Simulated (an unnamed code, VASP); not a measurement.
## Cs2GaPt: VASP beside the unnamed code

```
Cs Ga Pt
1.0
     4.56832    0.00000    0.00000
    -2.28416    3.95628    0.00000
     0.00000    0.00000   10.11951
Cs Ga Pt
2 1 1
Direct
  0.00000 0.00000 0.69630
  0.00000 0.00000 0.30370
  0.33333 0.66667 0.00000
  0.33333 0.66667 0.50000
```

Alike in both runs: task relaxation of cell and atoms; functional PBE; k mesh 12 × 12 × 6; occupations gaussian, width 0.1 eV; no spin polarisation.

```csv
,VASP,unnamed code
version,VASP 6.6.1,unnamed code
potentials or method,"VASP PAW PBE potentials, release 64 (Cs_sv, Ga_d, Pt)","scalar-relativistic, plane waves, PAW"
plane-wave cutoff (eV),500,420
valence electrons in the cell,41,49
```

The unnamed code gave:

```
gap on the k mesh at the Fermi level, each at its own relaxed structure (eV)  : none
relaxed volume (Å³/atom)                                                      : 44.67
relaxed length of the cell vector where the two differ most in proportion (Å) : 10.318
```

**Question.** What did VASP give for the same quantities?

**Answer.** gap on the k mesh at the Fermi level, each at its own relaxed structure (eV): none; relaxed volume (Å³/atom): 45.21; relaxed length of the cell vector where the two differ most in proportion (Å): 10.192.

A gap of «none» marks a metal or a gap that the smearing closes. VASP's potentials hold 41 valence electrons a cell and the unnamed code's 49, so a difference there can come from the potentials and not from the codes.

Spin-orbit coupling is off throughout.

Wall times: PBE cell relaxation in the unnamed code, 5.1 min on one thread of Arm Neoverse V2. The times give a sense of scale, and aren't a controlled comparison. The hosts were shared, so the times are rough. The unnamed code was a development build.
